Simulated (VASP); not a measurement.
# Nb (Im-3m) in VASP: single point with PBE

Aim: the single point of Nb with PBE.

Program: VASP 6.6.1. These are calculated values, not measurements. Logs are shortened: lines on timing, memory, paths and dates and some standing lists are left out, and cuts for length are marked.

### Step 1. The cell of the first run

Symmetry: Im-3m, No. 229, cubic system. Conventional cell: a = 3.311 Å, b = 3.311 Å, c = 3.311 Å, α = 90.00°, β = 90.00°, γ = 90.00°. Nb (site symmetry m-3m) has 14 Nb at 2.87 to 3.31 Å within 3.8 Å.

### Step 2. Single point, PBE

INCAR

```
  PREC = Accurate
  ENCUT = 500
  EDIFF = 1E-6
  ISMEAR = -1
  SIGMA = 0.05
  LREAL = False
  LASPH = True
  NELM = 120
  ALGO = Normal
  ISIF = 2
  LWAVE = False
  LCHARG = False
  GGA = PE
  NBANDS = 12
  GGA_COMPAT = False
```

KPOINTS

```
regular mesh
0
Gamma
  18 18 18
```

POSCAR

```
Nb
1.0
   -1.6556162725      1.6556162725      1.6556162725
    1.6556162725     -1.6556162725      1.6556162725
    1.6556162725      1.6556162725     -1.6556162725
Nb
1
Direct
    0.0000000000      0.0000000000      0.0000000000
```

Potentials or basis: VASP PAW PBE potentials, release 64 (Nb_sv).

Command:

```sh
> cat potpaw_PBE.64/Nb_sv/POTCAR > POTCAR
> mpirun -np 1 vasp_std > vasp.out
```

OUTCAR:

```text
PREC = Accurate
   ENCUT = 500
   EDIFF = 1E-6
   ISMEAR = -1
   LREAL = False
   LASPH = True
   NELM = 120
   ISIF = 2
   GGA = PE

 ion  position               nearest neighbor table
   1  0.000  0.000  0.000-

  LATTYP: Found a body centered cubic cell.
 ALAT       =     3.3112325450

  Lattice vectors:

 A1 = (  -1.6556162725,   1.6556162725,   1.6556162725)
 A2 = (   1.6556162725,  -1.6556162725,   1.6556162725)
 A3 = (   1.6556162725,   1.6556162725,  -1.6556162725)

Analysis of symmetry for initial positions (statically):
=====================================================================
 Subroutine PRICEL returns:
 Original cell was already a primitive cell.

 Routine SETGRP: Setting up the symmetry group for a
 body centered cubic supercell.

 Subroutine GETGRP returns: Found 48 space group operations
 (whereof 48 operations were pure point group operations)
 out of a pool of 48 trial point group operations.

The static configuration has the point symmetry O_h .

Analysis of symmetry for dynamics (positions and initial velocities):
=====================================================================
 Subroutine PRICEL returns:
 Original cell was already a primitive cell.

 Routine SETGRP: Setting up the symmetry group for a
 body centered cubic supercell.

 Subroutine GETGRP returns: Found 48 space group operations
 (whereof 48 operations were pure point group operations)
 out of a pool of 48 trial point group operations.

The dynamic configuration has the point symmetry O_h .

 Subroutine INISYM returns: Found 48 space group operations
 (whereof 48 operations are pure point group operations),
 and found     1 'primitive' translations

----------------------------------------------------------------------------------------

                                     Primitive cell

  volume of cell :      18.1526

  direct lattice vectors                    reciprocal lattice vectors
    -1.655616273  1.655616273  1.655616273     0.000000000  0.302002347  0.302002347
     1.655616273 -1.655616273  1.655616273     0.302002347  0.000000000  0.302002347
     1.655616273  1.655616273 -1.655616273     0.302002347  0.302002347  0.000000000

  length of vectors
     2.867611502  2.867611502  2.867611502     0.427095815  0.427095815  0.427095815

  position of ions in fractional coordinates (direct lattice)
     0.000000000  0.000000000  0.000000000

  ion indices of the primitive-cell ions
   primitive index   ion index
                 1           1

----------------------------------------------------------------------------------------

 KPOINTS: regular mesh

Automatic generation of k-mesh.
 Grid dimensions read from file:
 generate k-points for:   18   18   18

 Generating k-lattice:

  Cartesian coordinates                     Fractional coordinates (reciprocal lattice)
     0.000000000  0.016777908  0.016777908     0.055555556  0.000000000  0.000000000
     0.016777908  0.000000000  0.016777908     0.000000000  0.055555556  0.000000000
     0.016777908  0.016777908  0.000000000     0.000000000  0.000000000  0.055555556

  Length of vectors
     0.023727545  0.023727545  0.023727545

  Shift w.r.t. Gamma in fractional coordinates (k-lattice)
     0.000000000  0.000000000  0.000000000

 Subroutine IBZKPT returns following result:
 ===========================================

 Found    195 irreducible k-points:

 Following reciprocal coordinates:
            Coordinates               Weight
  0.000000  0.000000  0.000000      1.000000
  0.055556  0.000000  0.000000     12.000000
  0.111111  0.000000  0.000000     12.000000
  0.166667  0.000000  0.000000     12.000000
  0.222222  0.000000  0.000000     12.000000
  0.277778  0.000000  0.000000     12.000000
[... 16 lines left out ...]
  0.333333  0.111111 -0.000000     48.000000
  0.388889  0.111111  0.000000     48.000000
 [... further k-points ...]
   k-points           NKPTS =    195   k-points in BZ     NKDIM =    195   number of bands    NBANDS=     12
   number of dos      NEDOS =    301   number of ions     NIONS =      1
   total plane-waves  NPLWV =  13824
   dimension x,y,z NGX =    24 NGY =   24 NGZ =   24
   dimension x,y,z NGXF=    48 NGYF=   48 NGZF=   48
   ions per type =               1
   NGX,Y,Z   is equivalent  to a cutoff of  13.91, 13.91, 13.91 a.u.
   NGXF,Y,Z  is equivalent  to a cutoff of  27.83, 27.83, 27.83 a.u.
 SYSTEM =  unknown system
   PREC   = accura    normal or accurate (medium, high low for compatibility)
   ISTART =      0    job   : 0-new  1-cont  2-samecut
   ICHARG =      2    charge: 1-file 2-atom 10-const
   ISPIN  =      1    spin polarized calculation?
   LNONCOLLINEAR =      F non collinear calculations
   LSORBIT =      F    spin-orbit coupling
   LASPH  =      T    aspherical Exc in radial PAW
   ENCUT  =  500.0 eV  36.75 Ry    6.06 a.u.   5.23  5.23  5.23*2*pi/ulx,y,z
   NELM   =    120;   NELMIN=  2; NELMDL= -5     # of ELM steps
   EDIFF  = 0.1E-05   stopping-criterion for ELM
   LREAL  =      F    real-space projection
   EDIFFG = 0.1E-04   stopping-criterion for IOM
   NSW    =      0    number of steps for IOM
   IBRION =     -1    ionic relax: 0-MD 1-quasi-New 2-CG
   NFREE  =      0    steps in history (QN), initial steepest desc. (CG)
   ISIF   =      2    stress and relaxation
   ISYM   =      2    0-nonsym 1-usesym 2-fastsym
   POTIM  = 0.5000    time-step for ionic-motion
   TEBEG  =    0.0;   TEEND  =   0.0 temperature during run
   PSTRESS=    0.0 pullay stress
   NELECT =      13.0000    total number of electrons
   NUPDOWN=      -1.0000    fix difference up-down
   EMIN   =  10.00;   EMAX   =-10.00  energy-range for DOS
   EFERMI =   0.00;   METHOD = LEGACY
   ISMEAR =    -1;   SIGMA  =   0.05  broadening in eV -4-tet -1-fermi 0-gaus
   EFERMI_NEDOS =   21; number of points for ismear=-14 and -15
   IALGO  =     38    algorithm
   IMIX   =      4    mixing-type and parameters
     AMIX     =   0.40;   BMIX     =  1.00
     AMIX_MAG =   1.60;   BMIX_MAG =  1.00
  volume/ion in A,a.u.               =      18.15       122.50
  Fermi-wavevector in a.u.,A,eV,Ry     =   1.464681  2.767845 29.188433  2.145289
  Thomas-Fermi vector in A             =   2.580628
   LORBIT       =      0    0 simple, 1 ext, 2 COOP (PROOUT), +10 PAW based schemes
   GGA     = PE    functional components
   LHFCALC =     F    Hartree Fock is set to
   AEXX    =    0.0000 exact exchange contribution
   IVDW    =     0    specifies the selected vdW correction
   LEPSILON=     F    determine dielectric tensor
   LRPA    =     F    only Hartree local field effects (RPA)
 non-spin polarized calculation
  energy-cutoff  :      500.00
  volume of cell :       18.15
 maximum number of plane-waves:       473
 NGX is ok and might be reduce to    24

 number of electron      13.0000000 magnetization

 Free energy of the ion-electron system (eV)
  ---------------------------------------------------
  ext. energy  EPLUGINS =         0.00000000
  ---------------------------------------------------
  free energy    TOTEN  =       -10.22234101 eV

  energy without entropy =      -10.20892087  energy(sigma->0) =      -10.21563094

 E-fermi :  11.0554     XC(G=0): -12.4604

 val. band max:       11.0448637075   @ k =   0.3333   0.2222   0.0000
 cond. band min:      11.0573386071   @ k =   0.2778   0.0556   0.0000
 fundamental gap:      0.0124748996
 Fermi energy:        11.0553837061

 k-point     1 :       0.0000    0.0000    0.0000
  band No.  band energies     occupation
      1     -43.3104      2.00000
      2     -18.6239      2.00000
      3     -18.6239      2.00000
      4     -18.6239      2.00000
      5       5.1394      2.00000
      6      11.4379      0.00095
      7      11.4379      0.00095
      8      11.4379      0.00095
      9      14.3217      0.00000
     10      14.3217      0.00000
     11      25.2688      0.00000
     12      25.2688      0.00000

 k-point     2 :       0.0556    0.0000    0.0000
  band No.  band energies     occupation
      1     -43.3034      2.00000
      2     -18.6670      2.00000
      3     -18.6370      2.00000
      4     -18.6243      2.00000
      5       5.2665      2.00000
      6      11.3596      0.00455
      7      11.4201      0.00136
      8      11.5588      0.00008
      9      14.1994      0.00000
     10      14.3219      0.00000
     11      25.3737      0.00000
     12      25.4886      0.00000

 k-point     3 :       0.1111    0.0000    0.0000
  band No.  band energies     occupation
      1     -43.2831      2.00000
      2     -18.7898      2.00000
      3     -18.6745      2.00000
      4     -18.6253      2.00000
      5       5.6309      2.00000
      6      11.1432      0.29454
      7      11.3439      0.00621
      8      11.9166      0.00000
      9      13.9369      0.00000
     10      14.3286      0.00000
     11      25.6311      0.00000
     12      26.1261      0.00000

 k-point     4 :       0.1667    0.0000    0.0000
  band No.  band energies     occupation
      1     -43.2519      2.00000
      2     -18.9743      2.00000
      3     -18.7315      2.00000
      4     -18.6269      2.00000
      5       6.1775      2.00000
      6      10.8342      1.97629
      7      11.1784      0.15734
      8      12.4976      0.00000
      9      13.7451      0.00000
     10      14.3567      0.00000
     11      25.8397      0.00000
     12      27.0773      0.00000

 k-point     5 :       0.2222    0.0000    0.0000
  band No.  band energies     occupation
      1     -43.2134      2.00000
      2     -19.1953      2.00000
      3     -18.8005      2.00000
      4     -18.6288      2.00000
      5       6.7954      2.00000
      6      10.4864      1.99998
      7      10.9970      1.52565
      8      13.2775      0.00000
      9      13.7449      0.00000
     10      14.4225      0.00000
     11      25.6684      0.00000
     12      27.1872      0.00000
[... 228 lines left out ...]
      1     -43.1594      2.00000
      2     -19.4537      2.00000
      3     -18.8878      2.00000
      4     -18.6835      2.00000
      5       7.6275      2.00000
      6      10.1532      2.00000
      7      10.6323      1.99958
      8      13.5891      0.00000
      9      14.7334      0.00000
     10      14.8710      0.00000
     11      25.3193      0.00000
     12      26.4766      0.00000

 k-point    22 :       0.2778    0.1111    0.0000
  band No.  band energies     occupation
      1     -43.1226      2.00000
      2     -19.6317      2.00000
      3     -18.9692      2.00000
      4     -18.6880      2.00000
      5       7.8647      2.00000
      6       9.8839      2.00000
      7      10.9648      1.71915
      8      13.8354      0.00000
      9      14.9450      0.00000
     10      15.8646      0.00000
     11      24.3841      0.00000
     12      25.4849      0.00000

 k-point    23 :       0.3333    0.1111   -0.0000
  band No.  band energies     occupation
      1     -43.0924      2.00000
      2     -19.7737      2.00000
      3     -19.0360      2.00000
      4     -18.6911      2.00000
      5       7.8470      2.00000
      6       9.6870      2.00000
      7      11.5766      0.00006
      8      14.0903      0.00000
      9      15.0828      0.00000
     10      16.9117      0.00000
     11      23.5717      0.00000
     12      24.3558      0.00000

 k-point    24 :       0.3889    0.1111    0.0000
  band No.  band energies     occupation
      1     -43.0726      2.00000
      2     -19.8651      2.00000
      3     -19.0796      2.00000
      4     -18.6931      2.00000
      5       7.7620      2.00000
      6       9.5661      2.00000
      7      12.1583      0.00000
      8      14.2059      0.00000
      9      15.2735      0.00000
     10      17.7348      0.00000
     11      22.8819      0.00000
     12      23.5884      0.00000

 [... further k-points ...]

------------------------ aborting loop because EDIFF is reached ----------------------------------------

  FORCE on cell =-STRESS in cart. coord.  units (eV):
  Direction    XX          YY          ZZ          XY          YZ          ZX
  --------------------------------------------------------------------------------------
  -------------------------------------------------------------------------------------
  Total       -0.0420242     -0.0420242     -0.0420242     -0.0000000      0.0000000     -0.0000000
  in kB       -3.7091176     -3.7091176     -3.7091176     -0.0000000      0.0000000     -0.0000000
  external PRESSURE =      -3.7091176 kB  Pullay stress =       0.0000000 kB

 VOLUME and BASIS-vectors are now :
 -----------------------------------------------------------------------------
  energy-cutoff  :      500.00
  volume of cell :       18.15
      direct lattice vectors                 reciprocal lattice vectors
    -1.655616273  1.655616273  1.655616273     0.000000000  0.302002347  0.302002347
     1.655616273 -1.655616273  1.655616273     0.302002347  0.000000000  0.302002347
     1.655616273  1.655616273 -1.655616273     0.302002347  0.302002347  0.000000000

 POSITION                                       TOTAL-FORCE (eV/Angst)
 -----------------------------------------------------------------------------------
      0.00000      0.00000      0.00000        -0.000000      0.000000     -0.000000
 -----------------------------------------------------------------------------------
    total drift:                                0.000000      0.000000     -0.000000

  FREE ENERGIE OF THE ION-ELECTRON SYSTEM (eV)
  ---------------------------------------------------
  free  energy   TOTEN  =       -10.2223410105 eV

  energy  without entropy=      -10.2089208681  energy(sigma->0) =      -10.21563094
```

Run time: 25 s. Hardware: 1 thread of Intel Xeon 8481C, shared host; peak memory 0.17 GiB.

Results:

| Quantity | Value |
| --- | --- |
| Free energy | -10.2223 eV |
| Pressure | -0.4 GPa |
| Band gap on the k mesh | zero (an odd number of electrons rules out a gap without spin polarisation) |
